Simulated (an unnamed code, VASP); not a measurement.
## TaN: VASP beside the unnamed code

File INCAR:

```
PREC     = Accurate       # precision mode
ENCUT    = 520            # plane-wave cutoff, eV
EDIFF    = 1E-6           # SCF threshold, eV
ISMEAR   = 0              # smearing method
SIGMA    = 0.1            # smearing width, eV
LREAL    = False          # projectors in reciprocal space
LASPH    = True           # aspherical terms in the spheres
NELM     = 150            # most SCF steps
ALGO     = Normal         # electronic algorithm
ISIF     = 2              # what is computed and relaxed
LWAVE    = False          # write WAVECAR
LCHARG   = False          # write CHGCAR
ISPIN    = 2              # spin polarisation
MAGMOM   = 1 1 1 0 0 0    # initial moments
LORBIT   = 11             # projections on sites
LMAXMIX  = 4              # l up to which the mixer works
GGA      = PE             # functional
NBANDS   = 37             # bands
```

The input KPOINTS:

```
regular mesh
0
Gamma
  6 6 6
```

Contents of POSCAR:

```
TaN
1.0
    5.2757024537      0.0000000000      0.0000000000
   -2.6378512268      4.5688923477      0.0000000000
    0.0000000000      0.0000000000      2.9159365632
Ta N
3 3
Direct
    0.0000000000      0.0000000000      0.0000000000
    0.3333333333      0.6666666667      0.5000000000
    0.6666666667      0.3333333333      0.5000000000
    0.5000000000      0.0000000000      0.0000000000
    0.5000000000      0.5000000000      0.0000000000
    0.0000000000      0.5000000000      0.0000000000
```

Input for the unnamed code:

```yaml
crystal:
  lattice:
    - [5.2757024537, 0.0, 0.0]
    - [-2.6378512268, 4.5688923477, 0.0]
    - [0.0, 0.0, 2.9159365632]
  atoms:
    - { symbol: Ta, position: [0.0, 0.0, 0.0], spin: 1.0 }
    - { symbol: Ta, position: [0.3333333333, 0.6666666667, 0.5], spin: 1.0 }
    - { symbol: Ta, position: [0.6666666667, 0.3333333333, 0.5], spin: 1.0 }
    - { symbol: "N", position: [0.5, 0.0, 0.0] }
    - { symbol: "N", position: [0.5, 0.5, 0.0] }
    - { symbol: "N", position: [0.0, 0.5, 0.0] }
basis:
  ecutwfc: 420
kpoints:
  mp_grid: { grid: [6, 6, 6] }
hamiltonian:
  xc: pbe
scf:
  occupations: { method: gaussian, width: 0.1 }
  lower_state_search: "off"
output:
  forces: true
  stress: true
  eigenvalues: true
  populations: true
magnetization:
  spin_polarized: true
```

Alike in both runs: task single point; functional PBE; k mesh 6 × 6 × 6; occupations gaussian, width 0.1 eV; collinear spin.

|  | VASP | unnamed code |
| --- | --- | --- |
| version | VASP 6.6.1 | unnamed code |
| potentials or method | VASP PAW PBE potentials, release 64 (Ta_pv, N) | scalar-relativistic, plane waves, PAW |
| plane-wave cutoff (eV) | 520 | 420 |
| valence electrons in the cell | 48 | 54 |

VASP gave:

- gap on the k mesh at the Fermi level (eV): none
- pressure (GPa): 0.6
- traceless stress, the component that is largest in VASP (GPa): 0.27
- net moment per atom (μB): 0.00

Problem. Which values does the unnamed code return?

Solution. gap on the k mesh at the Fermi level (eV): none; pressure (GPa): -0.1; traceless stress, the component that is largest in VASP (GPa): 0.11; net moment per atom (μB): 0.00.

A gap of «none» marks a metal or a gap that the smearing closes. The functional is the same, so the differences come from potentials, cutoffs and numerics. VASP's potentials hold 48 valence electrons a cell and the unnamed code's 54, so a difference there can come from the potentials and not from the codes. The unnamed code's warnings: seeded moment not kept.

Neither program's run includes spin-orbit coupling.

Time and hardware:

|  | VASP | unnamed code |
| --- | --- | --- |
| wall time | not given | 29 s |
| run on | 1 core | 1 thread |
| processor | Intel Xeon 8259CL | Intel Xeon at 2.5 GHz (Skylake/Cascade Lake) |
| launch command | `mpirun -np 1 vasp_std > vasp.out` | `dft run input.yaml --threads 1 --pin off --max-ram 2560MiB --backend cpu --events-out ev --progress --plain --runs-dir out` |

Each run was timed once on a shared host, so it is rough. A run may also have computed things that aren't shown. The unnamed code was a development build. These times show the scale of the cost.
